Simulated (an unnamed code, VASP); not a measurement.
**Zr2H3: VASP beside the unnamed code**

```
Zr H
1.0
     1.47394    0.85098    6.83248
    -1.47394    0.85098    6.83248
     0.00000   -1.70196    6.83248
Zr H
2 3
Direct
  0.40000 0.40000 0.40000
  0.60000 0.60000 0.60000
  0.00000 0.00000 0.00000
  0.20950 0.20950 0.20950
  0.79050 0.79050 0.79050
```

Alike in both runs: task relaxation of cell and atoms; functional PBE; k mesh 6 × 6 × 6; occupations gaussian, width 0.1 eV; no spin polarisation.

|  | VASP | unnamed code |
| --- | --- | --- |
| version | VASP 6.6.1 | unnamed code |
| potentials or method | VASP PAW PBE potentials, release 64 (Zr_sv, H_h), cutoff 910 eV | scalar-relativistic, plane waves, PAW |
| valence electrons in the cell | 27 | 27 |

```tsv
	VASP	unnamed code	unnamed code less VASP
gap on the k mesh at the Fermi level, each at its own relaxed structure (eV)	none	none	-
relaxed volume (Å³/atom)	12.70	12.47	-0.231
relaxed cell length with the largest relative difference (Å)	7.639	7.504	-0.1352
```

A gap of «none» marks a metal or a gap that the smearing closes.

The k mesh is coarse, so the values compare programs but aren't converged. Noted on VASP's run: the volume moved by over 15 %.

Cost of the runs:

|  | VASP | unnamed code |
| --- | --- | --- |
| wall time | not given | 19 s |
| run on | 1 core | 1 thread |
| processor | AMD EPYC 9R45 (Zen 5) | Intel Xeon Platinum 8259CL (Skylake/Cascade Lake) |
| launch command | `mpirun -np 1 vasp_std > vasp.out` | `dft run input.yaml --threads 1 --pin off --max-ram 2560MiB --backend cpu --events-out ev --progress --plain --runs-dir out` |

Each time is that of a single run on a shared host, so it is rough. The unnamed code's time covers its whole relaxation, of 7 steps. The unnamed code was a development build.
